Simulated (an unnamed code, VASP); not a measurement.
**Two plane-wave programs on MoS2**

File INCAR:

```
PREC = Accurate
ENCUT = 520
EDIFF = 1E-7
ISMEAR = 0
SIGMA = 0.15
LREAL = F
LASPH = T
NELM = 100
ALGO = Normal
ISIF = 2
LWAVE = F
LCHARG = F
GGA = PS
IVDW = 12
NBANDS = 20
```

KPOINTS

```
Automatic mesh
0
Gamma
  15 15 15
```

Contents of POSCAR:

```
MoS2
1.0
    1.5399048573      0.8268299700      5.7970502989
   -1.5399048573      0.8268299700      5.7970502989
    0.0000000000     -1.6536599400      5.7970502989
Mo S
1 2
Direct
    0.0000000000      0.0000000000      0.0000000000
    0.7592277683      0.7592277683      0.7592277683
    0.2407722317      0.2407722317      0.2407722317
```

Input for the unnamed code:

```yaml
crystal:
  lattice:
    - [1.5399048573, 0.82682997, 5.7970502989]
    - [-1.5399048573, 0.82682997, 5.7970502989]
    - [0.0, -1.65365994, 5.7970502989]
  atoms:
    - { symbol: Mo, position: [0.0, 0.0, 0.0] }
    - { symbol: S, position: [0.7592277683, 0.7592277683, 0.7592277683] }
    - { symbol: S, position: [0.2407722317, 0.2407722317, 0.2407722317] }
basis:
  ecutwfc: 420
kpoints:
  mp_grid: { grid: [15, 15, 15] }
hamiltonian:
  xc: pbesol
  pseudopotentials: { kind: paw, paw: { folder: soft_1 } }
  dispersion: d3bj
scf:
  occupations: { method: gaussian, width: 0.15 }
output:
  forces: true
  stress: true
  eigenvalues: true
  write_density: true
  write_potential: true
  elf: true
  volumetric_format: npy
```

Change from the starting cell: mode 7 frozen in at +0.000 Å, normal strain along y -0.0700.

Alike in both runs: task single point; functional PBEsol; dispersion D3(BJ); k mesh 15 × 15 × 15; occupations gaussian, width 0.15 eV; no spin polarisation.

```csv
,VASP,unnamed code
version,VASP 6.6.1,unnamed code
potentials or method,"VASP PAW PBE potentials, release 64 (Mo_sv, S)","scalar-relativistic, plane waves, PAW"
plane-wave cutoff (eV),520,420
valence electrons in the cell,26,26
```

|  | VASP | unnamed code | unnamed code less VASP |
| --- | --- | --- | --- |
| gap on the k mesh at the Fermi level (eV) | none | none | - |
| pressure (GPa) | 14.6 | 14.6 | -0.04 |
| traceless stress, the component that is largest in VASP (GPa) | 13.86 | 13.86 | -0.005 |
| rms of the force components (eV/Å) | 0.499 | 0.503 | +0.0043 |

VASP's potentials were made for PBE, not for PBEsol, and the unnamed code warns of the same on its side. Atom by atom the forces differ by 0.005 eV/Å (rms over components). A gap of «none» marks a metal or a gap that the smearing closes.

Cost of the runs:

|  | unnamed code | VASP |
| --- | --- | --- |
| wall time | 51 s | not given |
| run on | 2 threads | 1 core |
| processor | Arm Neoverse N1 | Intel Xeon Platinum 8488C (Sapphire Rapids) |
| launch command | `dft run input.yaml --threads 2 --pin off --max-ram 4096MiB --backend cpu --events-out ev --progress --plain --runs-dir out` | `mpirun -np 1 vasp_std > vasp.out` |

Each time is that of a single run on a host shared with other jobs, which can slow it. A run may also have computed things that aren't shown. The unnamed code was a development build.
